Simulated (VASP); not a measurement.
# NaB4 in VASP: a series of runs

The runs below take NaB4 through single point, with PBE.

Everything below comes from runs of VASP 6.6.1. Logs are shortened: lines on timing, memory, paths and dates and some standing lists are left out, and cuts for length are marked.

## 1. The cell of the first run

It takes space group I4/mmm (No. 139, tetragonal). The conventional cell has a = 3.080 Å, b = 3.080 Å, c = 8.099 Å, α = 90.00°, β = 90.00°, γ = 90.00°. Na (site symmetry 4/mmm) has 18 B at 2.38 to 3.08 Å and 4 Na at 3.08 Å within 3.1 Å. Within 2.6 Å of B (site symmetry -4m2) lie 8 B at 1.87 to 2.18 Å and 4 Na at 2.54 Å. Within 2.5 Å of B (site symmetry 4mm) lie 5 B at 1.87 to 1.93 Å and 4 Na at 2.38 Å.

The cell was built from a structure type or drawn by symmetry, and may not be a known phase.

## 2. Single point, PBE

Input file INCAR:

```
ALGO = Normal ; EDIFF = 1E-6
ENCUT = 500 ; GGA = PE
GGA_COMPAT = False ; ISIF = 2
ISMEAR = 0 ; LASPH = True
LCHARG = False ; LREAL = False
LWAVE = False ; NBANDS = 18
NELM = 120 ; PREC = Accurate
SIGMA = 0.2
```

Input file KPOINTS:

```
k-points
0
Gamma
  6 6 6
```

Input file POSCAR:

```
NaB4
1.0
   -1.5398129686      1.5398129686      4.0496378907
    1.5398129686     -1.5398129686      4.0496378907
    1.5398129686      1.5398129686     -4.0496378907
Na B
1 4
Direct
    0.0000000000      0.0000000000      0.0000000000
    0.7500000000      0.2500000000      0.5000000000
    0.2500000000      0.7500000000      0.5000000000
    0.3806055538      0.3806055538      0.0000000000
    0.6193944462      0.6193944462      0.0000000000
```

Potentials or basis: VASP PAW PBE potentials, release 64 (Na_pv, B).

Launch:

```sh
> cat potpaw_PBE.64/Na_pv/POTCAR potpaw_PBE.64/B/POTCAR > POTCAR
> mpirun -np 1 vasp_std > vasp.out
```

OUTCAR:

```text
EDIFF = 1E-6
   ENCUT = 500
   GGA = PE
   ISIF = 2
   ISMEAR = 0
   LASPH = True
   LREAL = False
   NELM = 120
   PREC = Accurate

 ion  position               nearest neighbor table
   1  0.000  0.000  0.000-   5 2.38   5 2.38   5 2.38   4 2.38   5 2.38   4 2.38   4 2.38   4 2.38

   2  0.750  0.250  0.500-   4 1.87   5 1.87   4 1.87   5 1.87
   3  0.250  0.750  0.500-   4 1.87   5 1.87   4 1.87   5 1.87
   4  0.381  0.381  0.000-   3 1.87   2 1.87   2 1.87   3 1.87   5 1.93   1 2.38   1 2.38   1 2.38
                             1 2.38
   5  0.619  0.619  0.000-   3 1.87   2 1.87   2 1.87   3 1.87   4 1.93   1 2.38   1 2.38   1 2.38
                             1 2.38

  LATTYP: Found a body centered tetragonal cell.
 ALAT       =     3.0796259372
 C/A-ratio  =     2.6299543992

  Lattice vectors:

 A1 = (  -1.5398129686,   1.5398129686,   4.0496378907)
 A2 = (   1.5398129686,  -1.5398129686,   4.0496378907)
 A3 = (   1.5398129686,   1.5398129686,  -4.0496378907)

Analysis of symmetry for initial positions (statically):
=====================================================================
 Subroutine PRICEL returns:
 Original cell was already a primitive cell.

 Routine SETGRP: Setting up the symmetry group for a
 body centered tetragonal supercell.

 Subroutine GETGRP returns: Found 16 space group operations
 (whereof 16 operations were pure point group operations)
 out of a pool of 16 trial point group operations.

The static configuration has the point symmetry D_4h.

Analysis of symmetry for dynamics (positions and initial velocities):
=====================================================================
 Subroutine PRICEL returns:
 Original cell was already a primitive cell.

 Routine SETGRP: Setting up the symmetry group for a
 body centered tetragonal supercell.

 Subroutine GETGRP returns: Found 16 space group operations
 (whereof 16 operations were pure point group operations)
 out of a pool of 16 trial point group operations.

The dynamic configuration has the point symmetry D_4h.

 Subroutine INISYM returns: Found 16 space group operations
 (whereof 16 operations are pure point group operations),
 and found     1 'primitive' translations

----------------------------------------------------------------------------------------

                                     Primitive cell

  volume of cell :      38.4072

  direct lattice vectors                    reciprocal lattice vectors
    -1.539812969  1.539812969  4.049637891     0.000000000  0.324714761  0.123467829
     1.539812969 -1.539812969  4.049637891     0.324714761  0.000000000  0.123467829
     1.539812969  1.539812969 -4.049637891     0.324714761  0.324714761  0.000000000

  length of vectors
     4.598001196  4.598001196  4.598001196     0.347396000  0.347396000  0.459216019

  position of ions in fractional coordinates (direct lattice)
     0.000000000  0.000000000  0.000000000
     0.750000000  0.250000000  0.500000000
     0.250000000  0.750000000  0.500000000
     0.380605554  0.380605554  0.000000000
     0.619394446  0.619394446  0.000000000

  ion indices of the primitive-cell ions
   primitive index   ion index
                 1           1
                 2           2
                 3           3
                 4           4
                 5           5

----------------------------------------------------------------------------------------

 KPOINTS: k-points

Automatic generation of k-mesh.
 Grid dimensions read from file:
 generate k-points for:    6    6    6

 Generating k-lattice:

  Cartesian coordinates                     Fractional coordinates (reciprocal lattice)
     0.000000000  0.054119127  0.020577972     0.166666667  0.000000000  0.000000000
     0.054119127  0.000000000  0.020577972     0.000000000  0.166666667  0.000000000
     0.054119127  0.054119127  0.000000000     0.000000000  0.000000000  0.166666667

  Length of vectors
     0.057899333  0.057899333  0.076536003

  Shift w.r.t. Gamma in fractional coordinates (k-lattice)
     0.000000000  0.000000000  0.000000000

 Subroutine IBZKPT returns following result:
 ===========================================

 Found     30 irreducible k-points:

 Following reciprocal coordinates:
            Coordinates               Weight
  0.000000  0.000000  0.000000      1.000000
  0.166667 -0.000000  0.000000      8.000000
  0.333333 -0.000000  0.000000      8.000000
  0.500000  0.000000  0.000000      4.000000
  0.166667  0.166667  0.000000      8.000000
  0.333333  0.166667  0.000000     16.000000
[... 16 lines left out ...]
 -0.333333 -0.333333  0.166667      8.000000
 -0.166667 -0.333333  0.166667      8.000000
 [... further k-points ...]
   k-points           NKPTS =     30   k-points in BZ     NKDIM =     30   number of bands    NBANDS=     18
   number of dos      NEDOS =    301   number of ions     NIONS =      5
   total plane-waves  NPLWV =  46656
   dimension x,y,z NGX =    36 NGY =   36 NGZ =   36
   dimension x,y,z NGXF=    72 NGYF=   72 NGZF=   72
   ions per type =               1   4
   NGX,Y,Z   is equivalent  to a cutoff of  13.02, 13.02, 13.02 a.u.
   NGXF,Y,Z  is equivalent  to a cutoff of  26.03, 26.03, 26.03 a.u.
 SYSTEM =  unknown system
   PREC   = accura    normal or accurate (medium, high low for compatibility)
   ISTART =      0    job   : 0-new  1-cont  2-samecut
   ICHARG =      2    charge: 1-file 2-atom 10-const
   ISPIN  =      1    spin polarized calculation?
   LNONCOLLINEAR =      F non collinear calculations
   LSORBIT =      F    spin-orbit coupling
   LASPH  =      T    aspherical Exc in radial PAW
   ENCUT  =  500.0 eV  36.75 Ry    6.06 a.u.   8.38  8.38  8.38*2*pi/ulx,y,z
   NELM   =    120;   NELMIN=  2; NELMDL= -5     # of ELM steps
   EDIFF  = 0.1E-05   stopping-criterion for ELM
   LREAL  =      F    real-space projection
   EDIFFG = 0.1E-04   stopping-criterion for IOM
   NSW    =      0    number of steps for IOM
   IBRION =     -1    ionic relax: 0-MD 1-quasi-New 2-CG
   NFREE  =      0    steps in history (QN), initial steepest desc. (CG)
   ISIF   =      2    stress and relaxation
   ISYM   =      2    0-nonsym 1-usesym 2-fastsym
   POTIM  = 0.5000    time-step for ionic-motion
   TEBEG  =    0.0;   TEEND  =   0.0 temperature during run
   PSTRESS=    0.0 pullay stress
   NELECT =      19.0000    total number of electrons
   NUPDOWN=      -1.0000    fix difference up-down
   EMIN   =  10.00;   EMAX   =-10.00  energy-range for DOS
   EFERMI =   0.00;   METHOD = LEGACY
   ISMEAR =     0;   SIGMA  =   0.20  broadening in eV -4-tet -1-fermi 0-gaus
   EFERMI_NEDOS =   21; number of points for ismear=-14 and -15
   IALGO  =     38    algorithm
   IMIX   =      4    mixing-type and parameters
     AMIX     =   0.40;   BMIX     =  1.00
     AMIX_MAG =   1.60;   BMIX_MAG =  1.00
  volume/ion in A,a.u.               =       7.68        51.84
  Fermi-wavevector in a.u.,A,eV,Ry     =   1.294758  2.446738 22.808789  1.676399
  Thomas-Fermi vector in A             =   2.426321
   LORBIT       =      0    0 simple, 1 ext, 2 COOP (PROOUT), +10 PAW based schemes
   GGA     = PE    functional components
   LHFCALC =     F    Hartree Fock is set to
   AEXX    =    0.0000 exact exchange contribution
   IVDW    =     0    specifies the selected vdW correction
   LEPSILON=     F    determine dielectric tensor
   LRPA    =     F    only Hartree local field effects (RPA)
 non-spin polarized calculation
 Gauss-broadening in eV      SIGMA  =   0.20
  energy-cutoff  :      500.00
  volume of cell :       38.41
 maximum number of plane-waves:       991
 NGX is ok and might be reduce to    36
   NGX = 17   NGY = 17   NGZ = 17

 number of electron      19.0000002 magnetization

 Free energy of the ion-electron system (eV)
  ---------------------------------------------------
  ext. energy  EPLUGINS =         0.00000000
  ---------------------------------------------------
  free energy    TOTEN  =       -26.44404175 eV

  energy without entropy =      -26.43663819  energy(sigma->0) =      -26.44033997

 E-fermi :   6.0283     XC(G=0): -11.7822

 val. band max:        5.9746170216   @ k =  -0.1667   0.1667   0.0000
 cond. band min:       6.1552501389   @ k =  -0.3333  -0.3333   0.1667
 fundamental gap:      0.1806331173
 Fermi energy:         6.0282729366

 k-point     1 :       0.0000    0.0000    0.0000
  band No.  band energies     occupation
      1     -16.8207      2.00000
      2     -16.6663      2.00000
      3     -16.6663      2.00000
      4      -8.1509      2.00000
      5      -0.3703      2.00000
      6       0.7935      2.00000
[... 10 lines left out ...]
     17      18.2571      0.00000
     18      18.2648      0.00000

 k-point     2 :       0.1667   -0.0000    0.0000
  band No.  band energies     occupation
      1     -16.8161      2.00000
      2     -16.7202      2.00000
      3     -16.6607      2.00000
      4      -7.7477      2.00000
      5      -0.8455      2.00000
      6       0.8072      2.00000
[... 10 lines left out ...]
     17      17.7773      0.00000
     18      18.3294      0.00000

 k-point     3 :       0.3333   -0.0000    0.0000
  band No.  band energies     occupation
      1     -16.8273      2.00000
      2     -16.8039      2.00000
      3     -16.6495      2.00000
      4      -6.5896      2.00000
      5      -2.5220      2.00000
      6      -0.0825      2.00000
[... 10 lines left out ...]
     17      16.6421      0.00000
     18      18.3374      0.00000

 k-point     4 :       0.5000    0.0000    0.0000
  band No.  band energies     occupation
      1     -16.8769      2.00000
      2     -16.8000      2.00000
      3     -16.6438      2.00000
      4      -4.8325      2.00000
      5      -4.7420      2.00000
      6       0.3441      2.00000
[... 375 lines left out ...]
      4      -6.2818      2.00000
      5      -2.8848      2.00000
      6      -1.1803      2.00000
[... 10 lines left out ...]
     17      16.0307      0.00000
     18      17.8869      0.00000

 k-point    23 :      -0.3333   -0.3333    0.1667
  band No.  band energies     occupation
      1     -16.8306      2.00000
      2     -16.7193      2.00000
      3     -16.7076      2.00000
      4      -6.9430      2.00000
      5      -2.5607      2.00000
      6       0.7312      2.00000
[... 10 lines left out ...]
     17      15.8073      0.00000
     18      17.7182      0.00000

 k-point    24 :      -0.1667   -0.3333    0.1667
  band No.  band energies     occupation
      1     -16.8327      2.00000
      2     -16.7207      2.00000
      3     -16.6617      2.00000
      4      -7.4669      2.00000
      5      -2.2589      2.00000
      6       0.5528      2.00000
[... 10 lines left out ...]
     17      16.4392      0.00000
     18      17.0693      0.00000

 [... further k-points ...]

------------------------ aborting loop because EDIFF is reached ----------------------------------------

  FORCE on cell =-STRESS in cart. coord.  units (eV):
  Direction    XX          YY          ZZ          XY          YZ          ZX
  --------------------------------------------------------------------------------------
  -------------------------------------------------------------------------------------
  Total        0.0361047      0.0361047      0.0446938      0.0000000      0.0000000      0.0000000
  in kB        1.5061300      1.5061300      1.8644302      0.0000000      0.0000000      0.0000000
  external PRESSURE =       1.6255634 kB  Pullay stress =       0.0000000 kB

 VOLUME and BASIS-vectors are now :
 -----------------------------------------------------------------------------
  energy-cutoff  :      500.00
  volume of cell :       38.41
      direct lattice vectors                 reciprocal lattice vectors
    -1.539812969  1.539812969  4.049637891     0.000000000  0.324714761  0.123467829
     1.539812969 -1.539812969  4.049637891     0.324714761  0.000000000  0.123467829
     1.539812969  1.539812969 -4.049637891     0.324714761  0.324714761  0.000000000

 POSITION                                       TOTAL-FORCE (eV/Angst)
 -----------------------------------------------------------------------------------
      0.00000      0.00000      0.00000         0.000000      0.000000      0.000000
     -0.00000      1.53981      2.02482         0.000000      0.000000      0.000000
      1.53981     -0.00000      2.02482         0.000000      0.000000      0.000000
      0.00000      0.00000      3.08263        -0.000000     -0.000000     -0.007173
      0.00000      0.00000      5.01665         0.000000      0.000000      0.007173
 -----------------------------------------------------------------------------------
    total drift:                               -0.000000      0.000000      0.000000

  FREE ENERGIE OF THE ION-ELECTRON SYSTEM (eV)
  ---------------------------------------------------
  free  energy   TOTEN  =       -26.4440417472 eV

  energy  without entropy=      -26.4366381932  energy(sigma->0) =      -26.44033997
```

Wall time 28 s (1 thread of Intel Xeon Platinum 8488C (Sapphire Rapids), shared host); peak memory 0.19 GiB.

What came out:

- Free energy: -26.4440 eV
- Pressure: 0.2 GPa
- Largest force: 0.007 eV/Å
- Band gap on the k mesh: zero (an odd number of electrons rules out a gap without spin polarisation)

Forces on the atoms (eV/Å):
```
Na   0.000  0.000  0.000
B    0.000  0.000  0.000
B    0.000  0.000  0.000
B    0.000  0.000 -0.007
B    0.000  0.000  0.007
```

Caveat: the k points lie up to 0.36 Å⁻¹ apart, too coarse for converged energies and pressures of a metal.

## 3. Single point, PBE

This run uses another cell than the first one, of 7.66 Å³/atom.

Input file INCAR:

```
SYSTEM = NaB4
PREC     = Accurate       ! precision mode
ENCUT    = 500            ! plane-wave cutoff, eV
EDIFF    = 1E-6           ! SCF threshold, eV
ISMEAR   = 0              ! smearing method
SIGMA    = 0.2            ! smearing width, eV
LREAL    = .FALSE.        ! projectors in reciprocal space
LASPH    = .TRUE.         ! aspherical terms in the spheres
NELM     = 120            ! most SCF steps
ALGO     = Normal         ! electronic algorithm
ISIF     = 2              ! what is computed and relaxed
LWAVE    = .FALSE.        ! write WAVECAR
LCHARG   = .TRUE.         ! write CHGCAR
GGA      = PE             ! functional
LELF     = .TRUE.         ! ELF
LVHAR    = .TRUE.       
NBANDS   = 18             ! bands
GGA_COMPAT= .FALSE.
```

Input file KPOINTS:

```
Automatic mesh
0
G
  5 5 4
  0 0 0
```

Input file POSCAR:

```
NaB4
1.0
    2.1704798179     -2.1838090220     -0.0090328480
    2.1704798179      2.1838090220     -0.0090328480
   -2.1588491537      0.0000000000      4.0480807710
Na B
1 4
Direct
    0.0000000000      0.0000000000      0.0000000000
    0.3822579302      0.3822579302      0.7642212099
    0.6177420698      0.6177420698      0.2357787901
    0.7514095066      0.2485904934      0.5000000000
    0.2485904934      0.7514095066      0.5000000000
```

Potentials or basis: VASP PAW PBE potentials, release 64 (Na_pv, B).

Launch:

```sh
> cat potpaw_PBE.64/Na_pv/POTCAR potpaw_PBE.64/B/POTCAR > POTCAR
> mpirun -np 1 vasp_std > vasp.out
```

Run time: 11 s. Hardware: 1 thread of Intel Xeon Platinum 8488C (Sapphire Rapids), shared host; peak memory 0.15 GiB.

The run converged. Its results:

- Free energy: -26.4345 eV
- Pressure: 0.3 GPa
- Largest force: 0.037 eV/Å
- Band gap on the k mesh: zero (an odd number of electrons rules out a gap without spin polarisation)

Forces in eV/Å, atoms in the order of the input:
```
Na   0.000  0.000  0.000
B   -0.011  0.000  0.035
B    0.011  0.000 -0.035
B    0.000  0.005  0.000
B    0.000 -0.005  0.000
```

Stress tensor (GPa, compression positive):
```
0.07 0.00 0.40
0.00 0.23 0.00
0.40 0.00 0.58
```

Levels at points of the mesh, in eV from the Fermi level:
| k point | band 6 | band 7 | band 8 | band 9 | band 10 | band 11 | band 12 | band 13 | band 14 | band 15 |
| --- | --- | --- | --- | --- | --- | --- | --- | --- | --- | --- |
| (0.00, 0.00, 0.00) | -5.50 | -3.78 | -3.74 | 1.43 | 1.47 | 2.00 | 2.84 | 3.30 | 9.25 | 9.45 |
| (0.00, 0.00, 0.50) | -4.11 | -4.07 | -0.78 | 1.18 | 3.42 | 3.47 | 3.50 | 4.27 | 6.10 | 7.70 |

Caveat: the k points lie up to 0.44 Å⁻¹ apart, too coarse for converged energies and pressures of a metal.
